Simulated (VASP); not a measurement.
# GaCuSe2 (P4/mmm) in VASP: a series of runs, part 2 of 2

VASP 6.6.1.

## Step 3: Single point, PBE

INCAR

```
PREC = Accurate ; ENCUT = 520
EDIFF = 1E-6 ; ISMEAR = -1
SIGMA = 0.02 ; LREAL = False
LASPH = True ; NELM = 60
ALGO = Normal ; ISIF = 2
LWAVE = False ; LCHARG = False
GGA = PE ; NBANDS = 26
```

KPOINTS

```
Automatic mesh
0
Gamma
  6 6 4
  0.5 0.5 0.5
```

POSCAR

```
GaCuSe2
1.0
    3.7295715113      0.0000000000      0.0000000000
    0.0000000000      3.7295715113      0.0000000000
    0.0000000000      0.0000000000      5.2545561345
Cu Se Ga
1 2 1
Direct
    0.0000000000      0.0000000000      0.0000000000
    0.0000000000      0.0000000000      0.5000000000
    0.5000000000      0.5000000000      0.0000000000
    0.5000000000      0.5000000000      0.5000000000
```

Potentials or basis: VASP PAW PBE potentials, release 64 (Cu, Se, Ga_d).

Run with:

```sh
> cat potpaw_PBE.64/Cu/POTCAR potpaw_PBE.64/Se/POTCAR potpaw_PBE.64/Ga_d/POTCAR > POTCAR
> mpirun -np 1 vasp_std > vasp.out
```

OUTCAR:

```text
PREC = Accurate
   ENCUT = 520
   EDIFF = 1E-6
   ISMEAR = -1
   LREAL = False
   LASPH = True
   NELM = 60
   ISIF = 2
   GGA = PE

 ion  position               nearest neighbor table
   1  0.000  0.000  0.000-   2 2.63   2 2.63   3 2.64   3 2.64   3 2.64   3 2.64
   2  0.000  0.000  0.500-   1 2.63   1 2.63   4 2.64   4 2.64   4 2.64   4 2.64
   3  0.500  0.500  0.000-   4 2.63   4 2.63   1 2.64   1 2.64   1 2.64   1 2.64
   4  0.500  0.500  0.500-   3 2.63   3 2.63   2 2.64   2 2.64   2 2.64   2 2.64

  LATTYP: Found a simple tetragonal cell.
 ALAT       =     3.7295715113
 C/A-ratio  =     1.4088900343

  Lattice vectors:

 A1 = (   3.7295715113,   0.0000000000,   0.0000000000)
 A2 = (   0.0000000000,   3.7295715113,   0.0000000000)
 A3 = (   0.0000000000,   0.0000000000,   5.2545561345)

Analysis of symmetry for initial positions (statically):
=====================================================================
 Subroutine PRICEL returns:
 Original cell was already a primitive cell.

 Routine SETGRP: Setting up the symmetry group for a
 simple tetragonal supercell.

 Subroutine GETGRP returns: Found 16 space group operations
 (whereof 16 operations were pure point group operations)
 out of a pool of 16 trial point group operations.

The static configuration has the point symmetry D_4h.

Analysis of symmetry for dynamics (positions and initial velocities):
=====================================================================
 Subroutine PRICEL returns:
 Original cell was already a primitive cell.

 Routine SETGRP: Setting up the symmetry group for a
 simple tetragonal supercell.

 Subroutine GETGRP returns: Found 16 space group operations
 (whereof 16 operations were pure point group operations)
 out of a pool of 16 trial point group operations.

The dynamic configuration has the point symmetry D_4h.

 Subroutine INISYM returns: Found 16 space group operations
 (whereof 16 operations are pure point group operations),
 and found     1 'primitive' translations

----------------------------------------------------------------------------------------

                                     Primitive cell

  volume of cell :      73.0893

  direct lattice vectors                    reciprocal lattice vectors
     3.729571511  0.000000000  0.000000000     0.268127316  0.000000000  0.000000000
     0.000000000  3.729571511  0.000000000     0.000000000  0.268127316  0.000000000
     0.000000000  0.000000000  5.254556134     0.000000000  0.000000000  0.190311032

  length of vectors
     3.729571511  3.729571511  5.254556134     0.268127316  0.268127316  0.190311032

  position of ions in fractional coordinates (direct lattice)
     0.000000000  0.000000000  0.000000000
     0.000000000  0.000000000  0.500000000
     0.500000000  0.500000000  0.000000000
     0.500000000  0.500000000  0.500000000

  ion indices of the primitive-cell ions
   primitive index   ion index
                 1           1
                 2           2
                 3           3
                 4           4

[... 24 lines left out ...]
 Found     12 irreducible k-points:

 Following reciprocal coordinates:
            Coordinates               Weight
  0.083333  0.083333  0.125000      8.000000
  0.250000  0.083333  0.125000     16.000000
  0.416667  0.083333  0.125000     16.000000
  0.250000  0.250000  0.125000      8.000000
  0.416667  0.250000  0.125000     16.000000
  0.416667  0.416667  0.125000      8.000000
  0.083333  0.083333  0.375000      8.000000
  0.250000  0.083333  0.375000     16.000000
  0.416667  0.083333  0.375000     16.000000
  0.250000  0.250000  0.375000      8.000000
  0.416667  0.250000  0.375000     16.000000
  0.416667  0.416667  0.375000      8.000000
   k-points           NKPTS =     12   k-points in BZ     NKDIM =     12   number of bands    NBANDS=     26
   number of dos      NEDOS =    301   number of ions     NIONS =      4
   total plane-waves  NPLWV =  31360
   dimension x,y,z NGX =    28 NGY =   28 NGZ =   40
   dimension x,y,z NGXF=    56 NGYF=   56 NGZF=   80
   ions per type =               1   2   1
   NGX,Y,Z   is equivalent  to a cutoff of  12.48, 12.48, 12.66 a.u.
   NGXF,Y,Z  is equivalent  to a cutoff of  24.96, 24.96, 25.31 a.u.
 SYSTEM =  unknown system
   PREC   = accura    normal or accurate (medium, high low for compatibility)
   ISTART =      0    job   : 0-new  1-cont  2-samecut
   ICHARG =      2    charge: 1-file 2-atom 10-const
   ISPIN  =      1    spin polarized calculation?
   LNONCOLLINEAR =      F non collinear calculations
   LSORBIT =      F    spin-orbit coupling
   LASPH  =      T    aspherical Exc in radial PAW
   ENCUT  =  520.0 eV  38.22 Ry    6.18 a.u.   6.93  6.93  9.77*2*pi/ulx,y,z
   NELM   =     60;   NELMIN=  2; NELMDL= -5     # of ELM steps
   EDIFF  = 0.1E-05   stopping-criterion for ELM
   LREAL  =      F    real-space projection
   EDIFFG = 0.1E-04   stopping-criterion for IOM
   NSW    =      0    number of steps for IOM
   IBRION =     -1    ionic relax: 0-MD 1-quasi-New 2-CG
   NFREE  =      0    steps in history (QN), initial steepest desc. (CG)
   ISIF   =      2    stress and relaxation
   ISYM   =      2    0-nonsym 1-usesym 2-fastsym
   POTIM  = 0.5000    time-step for ionic-motion
   TEBEG  =    0.0;   TEEND  =   0.0 temperature during run
   PSTRESS=    0.0 pullay stress
   NELECT =      36.0000    total number of electrons
   NUPDOWN=      -1.0000    fix difference up-down
   EMIN   =  10.00;   EMAX   =-10.00  energy-range for DOS
   EFERMI =   0.00;   METHOD = LEGACY
   ISMEAR =    -1;   SIGMA  =   0.02  broadening in eV -4-tet -1-fermi 0-gaus
   EFERMI_NEDOS =   21; number of points for ismear=-14 and -15
   IALGO  =     38    algorithm
   IMIX   =      4    mixing-type and parameters
     AMIX     =   0.40;   BMIX     =  1.00
     AMIX_MAG =   1.60;   BMIX_MAG =  1.00
  volume/ion in A,a.u.               =      18.27       123.31
  Fermi-wavevector in a.u.,A,eV,Ry     =   1.292878  2.443186 22.742610  1.671535
  Thomas-Fermi vector in A             =   2.424559
   LORBIT       =      0    0 simple, 1 ext, 2 COOP (PROOUT), +10 PAW based schemes
   GGA     = PE    functional components
   LHFCALC =     F    Hartree Fock is set to
   AEXX    =    0.0000 exact exchange contribution
   IVDW    =     0    specifies the selected vdW correction
   LEPSILON=     F    determine dielectric tensor
   LRPA    =     F    only Hartree local field effects (RPA)
 non-spin polarized calculation
  energy-cutoff  :      520.00
  volume of cell :       73.09
 maximum number of plane-waves:      1980
 NGX is ok and might be reduce to    28

 number of electron      36.0000017 magnetization

 Free energy of the ion-electron system (eV)
  ---------------------------------------------------
  ext. energy  EPLUGINS =         0.00000000
  ---------------------------------------------------
  free energy    TOTEN  =       -14.47674550 eV

  energy without entropy =      -14.47433656  energy(sigma->0) =      -14.47554103

 E-fermi :   5.7250     XC(G=0): -10.7830

 val. band max:        5.6871880486   @ k =   0.2500   0.2500   0.3750
 cond. band min:       5.7744827487   @ k =   0.2500   0.0833   0.3750
 fundamental gap:      0.0872947001
 Fermi energy:         5.7250359182

 k-point     1 :       0.0833    0.0833    0.1250
  band No.  band energies     occupation
      1      -9.8359      2.00000
      2      -9.6527      2.00000
      3      -9.6464      2.00000
      4      -9.5969      2.00000
      5      -9.5962      2.00000
      6      -9.1528      2.00000
[... 337 lines left out ...]
     25      14.1557      0.00000
     26      14.2514      0.00000

------------------------ aborting loop because EDIFF is reached ----------------------------------------

  FORCE on cell =-STRESS in cart. coord.  units (eV):
  Direction    XX          YY          ZZ          XY          YZ          ZX
  --------------------------------------------------------------------------------------
  -------------------------------------------------------------------------------------
  Total        1.3642800      1.3642800      0.5185775      0.0000000     -0.0000000     -0.0000000
  in kB       29.9061266     29.9061266     11.3676410      0.0000000     -0.0000000     -0.0000000
  external PRESSURE =      23.7266314 kB  Pullay stress =       0.0000000 kB

 VOLUME and BASIS-vectors are now :
 -----------------------------------------------------------------------------
  energy-cutoff  :      520.00
  volume of cell :       73.09
      direct lattice vectors                 reciprocal lattice vectors
     3.729571511  0.000000000  0.000000000     0.268127316  0.000000000  0.000000000
     0.000000000  3.729571511  0.000000000     0.000000000  0.268127316  0.000000000
     0.000000000  0.000000000  5.254556134     0.000000000  0.000000000  0.190311032

 POSITION                                       TOTAL-FORCE (eV/Angst)
 -----------------------------------------------------------------------------------
      0.00000      0.00000      0.00000         0.000000      0.000000      0.000000
      0.00000      0.00000      2.62728         0.000000      0.000000      0.000000
      1.86479      1.86479      0.00000         0.000000      0.000000      0.000000
      1.86479      1.86479      2.62728         0.000000      0.000000      0.000000
 -----------------------------------------------------------------------------------
    total drift:                                0.000000      0.000000      0.000000

  FREE ENERGIE OF THE ION-ELECTRON SYSTEM (eV)
  ---------------------------------------------------
  free  energy   TOTEN  =       -14.4767454989 eV

  energy  without entropy=      -14.4743365578  energy(sigma->0) =      -14.47554103
```

It took 34 s on 1 thread of Intel Xeon Platinum 8259CL at 2.50GHz (Skylake/Cascade Lake), shared host; peak memory 0.18 GiB.

Results:

* Free energy: -14.4767 eV
* Pressure: 2.4 GPa
* Band gap on the k mesh: zero (bands 18 and 19 overlap by 1.72 eV)

Levels at points of the mesh, in eV from the Fermi level:
| k point | band 14 | band 15 | band 16 | band 17 | band 18 | band 19 | band 20 | band 21 | band 22 | band 23 |
| --- | --- | --- | --- | --- | --- | --- | --- | --- | --- | --- |
| (0.08, 0.08, 0.12) | -2.32 | -2.29 | -2.10 | -1.24 | -1.22 | -0.76 | 2.47 | 4.49 | 6.10 | 7.02 |

With open d or f shells a metallic result of PBE can be an artefact of self-interaction; +U or a hybrid may open a gap.

The gap in the log of VASP goes by the Fermi energy; the results here count the filled bands.